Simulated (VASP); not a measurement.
Wanted: the native input for a VASP 6.6.1 run.

```
Task                   : single point
Functional             : PBEsol
Potentials or basis    : VASP PAW PBE potentials, release 64 (Be, Te, Se)
Cutoff                 : 600 eV
k mesh                 : 6 × 6 × 6
Occupations            : fermi-dirac, width 0.03 eV
Spin                   : no spin polarisation
Dipole correction      : no
Further INCAR settings : ALGO = Normal; EDIFF = 1e-06; NBANDS = 26
```

The structure of Be2TeSe4 lies in POSCAR:

```
Be2TeSe4
1.0
   -2.6277045363      2.6277045363      5.8780505414
    2.6277045363     -2.6277045363      5.8780505414
    2.6277045363      2.6277045363     -5.8780505414
Be Te Se
2 1 4
Direct
    0.5908918938      0.5908918938      0.0000000000
    0.4091081062      0.4091081062      0.0000000000
    0.0000000000      0.0000000000      0.0000000000
    0.0000000000      0.5000000000      0.5000000000
    0.5000000000      0.0000000000      0.5000000000
    0.7643872360      0.7643872360      0.0000000000
    0.2356127640      0.2356127640      0.0000000000
```

One way to write it, as run:

INCAR

```
SYSTEM = Be2TeSe4
PREC = Accurate
ENCUT = 600
EDIFF = 1E-6
ISMEAR = -1
SIGMA = 0.03
LREAL = .False.
LASPH = .True.
NELM = 120
ALGO = Normal
ISIF = 2
LWAVE = .False.
LCHARG = .False.
GGA = PS
NBANDS = 26
GGA_COMPAT = .False.
```

KPOINTS

```
regular mesh
0
Gamma
  6 6 6
  0 0 0
```

Potentials or basis: VASP PAW PBE potentials, release 64 (Be, Te, Se).

Command:

```sh
$ cat potpaw_PBE.64/Be/POTCAR potpaw_PBE.64/Te/POTCAR potpaw_PBE.64/Se/POTCAR > POTCAR
$ mpirun -np 1 vasp_std > vasp.out
```

It gave:

* Pressure: 0.1 GPa
* Largest force: 0.031 eV/Å
* Band gap on the k mesh: zero (bands 17 and 18 overlap by 0.71 eV)

Caveat: semilocal functionals underestimate gaps, and a narrow one can read as zero; the PAW data sets were made with another functional, which shifts forces and pressure a little; spin-orbit coupling is left out, which moves the levels of the heavy elements.

Run time: 3.9 min on 1 thread of Oxide Virtual Turin-like Processor (shared host), peak memory 0.47 GiB.
